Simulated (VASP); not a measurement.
# NC2H3 in VASP: notebook

Aim: see how the results for NC2H3 move with the level of theory and the settings. Levels: PBE+D4, LDA. Tasks: single point.

All numbers are computed with VASP 6.6.1; they aren't measurements. Logs are shortened: lines on timing, memory, paths and dates and some standing lists are left out, and cuts for length are marked.

## 1. The cell of the first run

The cell holds a molecule in a box, 6 atoms: a = 12.000 Å, b = 12.500 Å, c = 14.000 Å, α = 90.00°, β = 90.00°, γ = 90.00°.

## 2. Single point, PBE+D4

INCAR reads:

```
  PREC = Accurate
  ENCUT = 520
  EDIFF = 1E-6
  ISMEAR = 0
  SIGMA = 0.01
  LREAL = F
  LASPH = T
  NELM = 120
  ALGO = Normal
  ISIF = 2
  LWAVE = F
  LCHARG = F
  LDIPOL = T
  IDIPOL = 3
  DIPOL = 0.5 0.5 0.545
  GGA = PE
  IVDW = 13
  NBANDS = 17
  GGA_COMPAT = F
  NELMDL = -8
```

KPOINTS reads:

```
regular mesh
0
Gamma
  1 1 1
```

POSCAR reads:

```
H3C2N
1.0
   12.0000000000      0.0000000000      0.0000000000
    0.0000000000     12.5000000000      0.0000000000
    0.0000000000      0.0000000000     14.0000000000
N C H
1 2 3
Direct
    0.4785416335      0.5000000000      0.3930930991
    0.4785416697      0.5000000000      0.4760344744
    0.4785412810      0.5000000000      0.5798588529
    0.5643344801      0.5000000000      0.6070040962
    0.4356461960      0.5713277407      0.6070047386
    0.4356461960      0.4286722593      0.6070047386
```

Potentials or basis: VASP PAW PBE potentials, release 64 (N, C, H).

Command:

```console
$ cat potpaw_PBE.64/N/POTCAR potpaw_PBE.64/C/POTCAR potpaw_PBE.64/H/POTCAR > POTCAR
$ mpirun -np 1 vasp_gam > vasp.out
```

OUTCAR:

```text
PREC = Accurate
   ENCUT = 520
   EDIFF = 1E-6
   ISMEAR = 0
   LREAL = F
   LASPH = T
   NELM = 120
   ISIF = 2
   GGA = PE
   IVDW = 13
   NELMDL = -8

 ion  position               nearest neighbor table
   1  0.479  0.500  0.393-   2 1.16
   2  0.479  0.500  0.476-   1 1.16   3 1.45
   3  0.479  0.500  0.580-   4 1.10   5 1.10   6 1.10   2 1.45
   4  0.564  0.500  0.607-   3 1.10
   5  0.436  0.571  0.607-   3 1.10
   6  0.436  0.429  0.607-   3 1.10

  LATTYP: Found a simple orthorhombic cell.
 ALAT       =    12.0000000000
 B/A-ratio  =     1.0416666667
 C/A-ratio  =     1.1666666667

  Lattice vectors:

 A1 = (  12.0000000000,   0.0000000000,   0.0000000000)
 A2 = (   0.0000000000,  12.5000000000,   0.0000000000)
 A3 = (   0.0000000000,   0.0000000000,  14.0000000000)

Analysis of symmetry for initial positions (statically):
=====================================================================
 Subroutine PRICEL returns:
 Original cell was already a primitive cell.

 Routine SETGRP: Setting up the symmetry group for a
 simple orthorhombic supercell.

 Subroutine GETGRP returns: Found  2 space group operations
 (whereof  2 operations were pure point group operations)
 out of a pool of  8 trial point group operations.

The static configuration has the point symmetry C_1h.

Analysis of symmetry for dynamics (positions and initial velocities):
=====================================================================
 Subroutine PRICEL returns:
 Original cell was already a primitive cell.

 Routine SETGRP: Setting up the symmetry group for a
 simple orthorhombic supercell.

 Subroutine GETGRP returns: Found  2 space group operations
 (whereof  2 operations were pure point group operations)
 out of a pool of  8 trial point group operations.

The dynamic configuration has the point symmetry C_1h.

 Subroutine INISYM returns: Found  2 space group operations
 (whereof  2 operations are pure point group operations),
 and found     1 'primitive' translations

----------------------------------------------------------------------------------------

                                     Primitive cell

  volume of cell :    2100.0000

  direct lattice vectors                    reciprocal lattice vectors
    12.000000000  0.000000000  0.000000000     0.083333333  0.000000000  0.000000000
     0.000000000 12.500000000  0.000000000     0.000000000  0.080000000  0.000000000
     0.000000000  0.000000000 14.000000000     0.000000000  0.000000000  0.071428571

  length of vectors
    12.000000000 12.500000000 14.000000000     0.083333333  0.080000000  0.071428571

  position of ions in fractional coordinates (direct lattice)
     0.478541634  0.500000000  0.393093099
     0.478541670  0.500000000  0.476034474
     0.478541281  0.500000000  0.579858853
     0.564334480  0.500000000  0.607004096
     0.435646196  0.571327741  0.607004739
     0.435646196  0.428672259  0.607004739

  ion indices of the primitive-cell ions
   primitive index   ion index
                 1           1
                 2           2
                 3           3
                 4           4
                 5           5
                 6           6

----------------------------------------------------------------------------------------

 KPOINTS: regular mesh

Automatic generation of k-mesh.
 Grid dimensions read from file:
 generate k-points for:    1    1    1

 Generating k-lattice:

  Cartesian coordinates                     Fractional coordinates (reciprocal lattice)
     0.083333333  0.000000000  0.000000000     1.000000000  0.000000000  0.000000000
     0.000000000  0.080000000  0.000000000     0.000000000  1.000000000  0.000000000
     0.000000000  0.000000000  0.071428571     0.000000000  0.000000000  1.000000000

  Length of vectors
     0.083333333  0.080000000  0.071428571

  Shift w.r.t. Gamma in fractional coordinates (k-lattice)
     0.000000000  0.000000000  0.000000000

 Subroutine IBZKPT returns following result:
 ===========================================

 Found      1 irreducible k-points:

 Following reciprocal coordinates:
            Coordinates               Weight
  0.000000  0.000000  0.000000      1.000000
   k-points           NKPTS =      1   k-points in BZ     NKDIM =      1   number of bands    NBANDS=     17
   number of dos      NEDOS =    301   number of ions     NIONS =      6
   total plane-waves  NPLWV = 933120
   dimension x,y,z NGX =    90 NGY =   96 NGZ =  108
   dimension x,y,z NGXF=   180 NGYF=  192 NGZF=  216
   ions per type =               1   2   3
   NGX,Y,Z   is equivalent  to a cutoff of  12.47, 12.77, 12.82 a.u.
   NGXF,Y,Z  is equivalent  to a cutoff of  24.94, 25.54, 25.65 a.u.
 SYSTEM =  unknown system
   PREC   = accura    normal or accurate (medium, high low for compatibility)
   ISTART =      0    job   : 0-new  1-cont  2-samecut
   ICHARG =      2    charge: 1-file 2-atom 10-const
   ISPIN  =      1    spin polarized calculation?
   LNONCOLLINEAR =      F non collinear calculations
   LSORBIT =      F    spin-orbit coupling
   LASPH  =      T    aspherical Exc in radial PAW
   ENCUT  =  520.0 eV  38.22 Ry    6.18 a.u.  22.31 23.24 26.03*2*pi/ulx,y,z
   NELM   =    120;   NELMIN=  2; NELMDL= -8     # of ELM steps
   EDIFF  = 0.1E-05   stopping-criterion for ELM
   LREAL  =      F    real-space projection
   EDIFFG = 0.1E-04   stopping-criterion for IOM
   NSW    =      0    number of steps for IOM
   IBRION =     -1    ionic relax: 0-MD 1-quasi-New 2-CG
   NFREE  =      0    steps in history (QN), initial steepest desc. (CG)
   ISIF   =      2    stress and relaxation
   ISYM   =      2    0-nonsym 1-usesym 2-fastsym
   POTIM  = 0.5000    time-step for ionic-motion
   TEBEG  =    0.0;   TEEND  =   0.0 temperature during run
   PSTRESS=    0.0 pullay stress
   NELECT =      16.0000    total number of electrons
   NUPDOWN=      -1.0000    fix difference up-down
   EMIN   =  10.00;   EMAX   =-10.00  energy-range for DOS
   EFERMI =   0.00;   METHOD = LEGACY
   ISMEAR =     0;   SIGMA  =   0.01  broadening in eV -4-tet -1-fermi 0-gaus
   EFERMI_NEDOS =   21; number of points for ismear=-14 and -15
   IALGO  =     38    algorithm
   IMIX   =      4    mixing-type and parameters
     AMIX     =   0.40;   BMIX     =  1.00
     AMIX_MAG =   1.60;   BMIX_MAG =  1.00
  volume/ion in A,a.u.               =     350.00      2361.92
  Fermi-wavevector in a.u.,A,eV,Ry     =   0.322138  0.608752  1.411914  0.103773
  Thomas-Fermi vector in A             =   1.210249
   LORBIT       =      0    0 simple, 1 ext, 2 COOP (PROOUT), +10 PAW based schemes
   GGA     = PE    functional components
   LHFCALC =     F    Hartree Fock is set to
   AEXX    =    0.0000 exact exchange contribution
   IVDW    =    13    specifies the selected vdW correction
   LEPSILON=     F    determine dielectric tensor
   LRPA    =     F    only Hartree local field effects (RPA)
 non-spin polarized calculation
 Gauss-broadening in eV      SIGMA  =   0.01
  energy-cutoff  :      520.00
  volume of cell :     2100.00
 maximum number of plane-waves:     28286
 NGX is ok and might be reduce to    90

 number of electron      15.9999999 magnetization

 dipolmoment           0.000000      0.000000     -0.810140 electrons x Angstroem

 Free energy of the ion-electron system (eV)
  ---------------------------------------------------
  ext. energy  EPLUGINS =         0.00000000
  ---------------------------------------------------
  free energy    TOTEN  =       -36.69027437 eV

  energy without entropy =      -36.69027437  energy(sigma->0) =      -36.69027437

 E-fermi :  -7.8278     XC(G=0):  -0.4947

 val. band max:       -7.8958666431   @ k =   0.0000   0.0000   0.0000
 cond. band min:      -0.8073195120   @ k =   0.0000   0.0000   0.0000
 fundamental gap:      7.0885471311
 Fermi energy:        -7.8278055275

 k-point     1 :       0.0000    0.0000    0.0000
  band No.  band energies     occupation
      1     -22.3678      2.00000
      2     -19.2432      2.00000
      3     -12.6801      2.00000
      4     -11.3516      2.00000
      5     -11.3515      2.00000
      6      -8.2833      2.00000
      7      -7.8959      2.00000
      8      -7.8959      2.00000
      9      -0.8073      0.00000
     10      -0.2660      0.00000
     11      -0.2655      0.00000
     12       0.2742      0.00000
     13       0.4708      0.00000
     14       0.5103      0.00000
     15       0.5595      0.00000
     16       0.7791      0.00000
     17       0.8745      0.00000

------------------------ aborting loop because EDIFF is reached ----------------------------------------

 vacuum level on the upper side and lower side of the slab       (xc-potential included)        -0.529         0.449

  DFT-D4 for vdW energy calculation

  Edisp (eV):   -0.06446

  FORCE on cell =-STRESS in cart. coord.  units (eV):
  Direction    XX          YY          ZZ          XY          YZ          ZX
  --------------------------------------------------------------------------------------
  -------------------------------------------------------------------------------------
  Total      -0.03533    -0.03677     0.44076     0.00000     0.00000     0.00013
  in kB      -0.02696    -0.02805     0.33628     0.00000     0.00000     0.00010
  external pressure =        0.09 kB  Pullay stress =        0.00 kB

 VOLUME and BASIS-vectors are now :
 -----------------------------------------------------------------------------
  energy-cutoff  :      520.00
  volume of cell :     2100.00
      direct lattice vectors                 reciprocal lattice vectors
    12.000000000  0.000000000  0.000000000     0.083333333  0.000000000  0.000000000
     0.000000000 12.500000000  0.000000000     0.000000000  0.080000000  0.000000000
     0.000000000  0.000000000 14.000000000     0.000000000  0.000000000  0.071428571

 POSITION                                       TOTAL-FORCE (eV/Angst)
 -----------------------------------------------------------------------------------
      5.74250      6.25000      5.50330        -0.000085      0.000000     -0.413775
      5.74250      6.25000      6.66448        -0.000050      0.000000      0.403836
      5.74250      6.25000      8.11802         0.000120      0.000000     -0.017597
      6.77201      6.25000      8.49806         0.019910      0.000000      0.009145
      5.22775      7.14160      8.49807        -0.009947      0.017225      0.009196
      5.22775      5.35840      8.49807        -0.009947     -0.017225      0.009196
 -----------------------------------------------------------------------------------
    total drift:                               -0.000011      0.000000     -0.000200

  FREE ENERGIE OF THE ION-ELECTRON SYSTEM (eV)
  ---------------------------------------------------
  free  energy   TOTEN  =       -36.7547320888 eV

  energy  without entropy=      -36.7547320888  energy(sigma->0) =      -36.75473209

 vacuum level on the upper side and lower side of the slab        -0.347         0.666
```

It took 4.8 min on 1 thread of Intel Xeon 8481C, shared host; peak memory 1.5 GiB.

What came out:

* Free energy: -36.7547 eV
* Largest force: 0.414 eV/Å
* Gap between the frontier levels: 7.09 eV
* Dispersion energy per atom: -0.011 eV

Forces in eV/Å, atoms in the order of the input:
```
N    0.000  0.000 -0.414
C    0.000  0.000  0.404
C    0.000  0.000 -0.018
H    0.020  0.000  0.009
H   -0.010  0.017  0.009
H   -0.010 -0.017  0.009
```

## 3. Single point, LDA

INCAR reads:

```
PREC = Accurate ; ENCUT = 520
EDIFF = 1E-6 ; ISMEAR = 0
SIGMA = 0.01 ; LREAL = F
LASPH = T ; NELM = 120
ALGO = Normal ; ISIF = 2
LWAVE = F ; LCHARG = T
LDIPOL = T ; IDIPOL = 3
DIPOL = 0.5 0.5 0.545 ; LELF = T
LVHAR = T ; LVACPOTAV = T
NBANDS = 17 ; GGA_COMPAT = F
NELMDL = -8
```

KPOINTS reads:

```
Automatic mesh
0
Gamma
  1 1 1
```

POSCAR is that of step 2.

Potentials or basis: VASP PAW LDA potentials, release 64 (N, C, H).

Command:

```console
$ cat potpaw_LDA.64/N/POTCAR potpaw_LDA.64/C/POTCAR potpaw_LDA.64/H/POTCAR > POTCAR
$ mpirun -np 1 vasp_gam > vasp.out
```

It used 140 s of CPU time on 1 thread of Intel(R) Xeon(R) Processor (Emerald Rapids), on a shared host.

The run converged. Its results:

| Item | Value |
| --- | --- |
| Free energy | -38.5915 eV |
| Largest force | 0.643 eV/Å |
| Gap between the frontier levels | 7.27 eV |

Forces on the atoms (eV/Å):
```
N    0.000  0.000  0.495
C    0.000  0.000  0.059
C    0.000  0.000 -0.643
H    0.105  0.000  0.030
H   -0.052  0.090  0.030
H   -0.052 -0.090  0.030
```

Levels at points of the mesh, in eV from the valence-band top:
```csv
k point,band 6,band 7,band 8,band 9,band 10,band 11
"(0.00, 0.00, 0.00)",-0.26,0.00,0.00,7.27,7.63,7.63
```
